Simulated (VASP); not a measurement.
Input of a VASP 6.6.1 run:

Contents of INCAR:

```
PREC = Accurate
ENCUT = 600
EDIFF = 1E-6
ISMEAR = 0
SIGMA = 0.01
LREAL = F
LASPH = T
NELM = 120
ALGO = Normal
ISIF = 2
LWAVE = F
LCHARG = F
GGA = PS
NBANDS = 35
GGA_COMPAT = F
```

File KPOINTS:

```
Automatic mesh
0
Gamma
  8 8 3
```

File POSCAR:

```
SnO2
1.0
    3.2305800000      0.0000000000      0.0000000000
   -1.6152900000      2.7977643490      0.0000000000
    0.0000000000      0.0000000000     10.7905600000
Sn O
2 4
Direct
    0.0000000000      0.0000000000      0.5000000000
    0.0000000000      0.0000000000      0.0000000000
    0.6666666667      0.3333333333      0.4058600000
    0.3333333333      0.6666666667      0.5941400000
    0.3333333333      0.6666666667      0.9058600000
    0.6666666667      0.3333333333      0.0941400000
```

Potentials or basis: VASP PAW PBE potentials, release 64 (Sn_d, O).

The run is started by

```bash
$ cat potpaw_PBE.64/Sn_d/POTCAR potpaw_PBE.64/O/POTCAR > POTCAR
$ mpirun -np 1 vasp_std > vasp.out
```

(1) What does it give for the pressure?

(2) What does it give for the band gap on the k mesh?

(3) What does it give for the largest force?

Results:

(1) -3.9 GPa.

(2) 2.05 eV (least direct gap 2.45 eV).

(3) 0.336 eV/Å.

Caveat: the cell stands under tension; the PAW data sets were made with another functional, which shifts forces and pressure a little; spin-orbit coupling is left out, which moves the levels of the heavy elements.

The PBEsol single point behind this (6 atoms in its input) took 2.7 min of wall time on one MPI rank of Intel Xeon 8259CL. The host was shared with other jobs.
